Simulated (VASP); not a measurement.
Set up this calculation in VASP 6.6.1, as the native input.

* Task: single point
* Functional: LDA
* Potentials or basis: VASP PAW LDA potentials, release 64 (Al, O)
* Cutoff: 520 eV
* k mesh: 8 × 8 × 8
* Occupations: gaussian, width 0.05 eV
* Spin: no spin polarisation
* Dipole correction: no
* Further INCAR settings: ALGO = Normal; EDIFF = 1e-07; NBANDS = 35

The structure of Al2O3 lies in POSCAR:

```
Al2O3
1.0
   -2.8381078600      0.0000000000      0.0000000000
    0.0000000000      4.9157470108      0.0000000000
    1.4190539300     -2.4578735054     -9.3399493125
Al O
4 6
Direct
    0.4265193591      0.4265193591      0.8530387182
    0.9265193591      0.9265193591      0.8530387182
    0.0734806409      0.0734806409      0.1469612818
    0.5734806409      0.5734806409      0.1469612818
    0.8907886161      0.2241219495      0.7815772322
    0.3907886161      0.7241219495      0.7815772322
    0.5000000000      0.1666666667      0.0000000000
    1.0000000000      0.6666666667      0.0000000000
    0.6092113839      0.9425447172      0.2184227678
    0.1092113839      0.4425447172      0.2184227678
```

The input as run:

INCAR

```
PREC = Accurate
ENCUT = 520
EDIFF = 1E-7
ISMEAR = 0
SIGMA = 0.05
LREAL = False
LASPH = True
NELM = 60
ALGO = Normal
ISIF = 2
LWAVE = False
LCHARG = False
GGA = CA
NBANDS = 35
```

KPOINTS

```
Automatic mesh
0
Gamma
  8 8 8
```

Potentials or basis: VASP PAW LDA potentials, release 64 (Al, O).

Command:

```bash
$ cat potpaw_LDA.64/Al/POTCAR potpaw_LDA.64/O/POTCAR > POTCAR
$ mpirun -np 1 vasp_std > vasp.out
```

It gave:

```
Pressure               : 0.7 GPa
Largest force          : 0.039 eV/Å
Band gap on the k mesh : 5.16 eV
```

Run time: 7.2 min on 1 thread of Intel(R) Xeon(R) Platinum 8488C (Sapphire Rapids) (shared host), peak memory 0.42 GiB.
